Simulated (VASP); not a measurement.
Si12N16O (a cell with a defect), 29 atoms in the cell. The cell holds a defect, 29 atoms: a = 7.663 Å, b = 7.663 Å, c = 5.852 Å, α = 90.00°, β = 90.00°, γ = 120.00°. 

| Property | Result |
| --- | --- |
| Program | VASP 6.6.1 |
| Task | single point |
| Functional | PBE |
| Potentials or basis | VASP PAW PBE potentials, release 64 (Si, N, O) |
| Cutoff | 520 eV |
| k mesh | 1 × 1 × 1, shifted |
| Occupations | fermi-dirac, width 0.01 eV |
| Spin | no spin polarisation |
| Dipole correction | no |
| Charge | -2 |
| Further INCAR settings | LREAL = Auto; ALGO = Normal; EDIFF = 1e-06; NBANDS = 87; NELECT = 136.0 |

Potentials or basis: VASP PAW PBE potentials, release 64 (Si, N, O).

Run with:

```bash
$ cat potpaw_PBE.64/Si/POTCAR potpaw_PBE.64/N/POTCAR potpaw_PBE.64/O/POTCAR > POTCAR
$ mpirun -np 1 vasp_std > vasp.out
```

Hardware: 1 thread of Intel Xeon 8259CL, on a shared host.

**Question.** How long does it take, and how much memory?

**Answer.** Wall time 11 min on 1 thread of Intel Xeon 8259CL (shared host), peak memory 0.47 GiB. Counts: scf iterations 17, k points 6.
